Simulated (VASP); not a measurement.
Wanted: the native input for a VASP 6.6.1 run.

```
Task                   : single point
Functional             : PBEsol
Potentials or basis    : VASP PAW PBE potentials, release 64 (Ge_d, Sn_d)
Cutoff                 : 410 eV
k mesh                 : 6 × 6 × 1
Occupations            : fermi-dirac, width 0.05 eV
Spin                   : no spin polarisation
Dipole correction      : no
Further INCAR settings : ALGO = Normal; EDIFF = 1e-06; NBANDS = 141
```

The structure of Sn11Ge7 (an interface model) lies in POSCAR:

```
Sn11Ge7
1.0
    3.2697510000     -3.2697510000      0.0000000000
    0.0000000000      3.2697510000     -3.2697510000
   18.2471373028     18.2471373028     18.2471373028
Ge Sn
7 11
Direct
    0.0000000000      0.0000000000      0.9867650000
    0.0000000000      0.0000000000      0.2815040000
    0.0000000000      0.0000000000      0.0654000000
    0.3333330000      0.6666670000      0.0852830000
    0.3333330000      0.6666670000      0.1638160000
    0.6666670000      0.3333330000      0.1835500000
    0.6666670000      0.3333330000      0.2619720000
    0.0000000000      0.0000000000      0.6347830000
    0.0000000000      0.0000000000      0.3658520000
    0.0000000000      0.0000000000      0.7243910000
    0.3333330000      0.6666670000      0.3958340000
    0.3333330000      0.6666670000      0.7543250000
    0.3333330000      0.6666670000      0.4853120000
    0.3333330000      0.6666670000      0.8438600000
    0.6666670000      0.3333330000      0.5153140000
    0.6666670000      0.3333330000      0.8737310000
    0.6666670000      0.3333330000      0.6049030000
    0.6666670000      0.3333330000      0.9637780000
```

The input as run:

INCAR

```
SYSTEM = Sn11Ge7
PREC = Accurate
ENCUT = 410
EDIFF = 1E-6
ISMEAR = -1
SIGMA = 0.05
LREAL = .FALSE.
LASPH = .TRUE.
NELM = 120
ALGO = Normal
ISIF = 2
LWAVE = .FALSE.
LCHARG = .FALSE.
GGA = PS
NBANDS = 141
GGA_COMPAT = .FALSE.
```

KPOINTS

```
Automatic mesh
0
G
  6 6 1
  0 0 0
```

Potentials or basis: VASP PAW PBE potentials, release 64 (Ge_d, Sn_d).

The run is started by

```bash
$ cat potpaw_PBE.64/Ge_d/POTCAR potpaw_PBE.64/Sn_d/POTCAR > POTCAR
$ mpirun -np 1 vasp_std > vasp.out
```

It gave:

```
Pressure               : -3.0 GPa
Largest force          : 0.029 eV/Å
Band gap on the k mesh : zero (filled and empty bands touch)
```

Caveat: the PAW data sets were made with another functional, which shifts forces and pressure a little; spin-orbit coupling is left out, which moves the levels of the heavy elements.

Wall time 28 min on 1 thread of Intel Xeon 8259CL (shared host), peak memory 0.68 GiB.
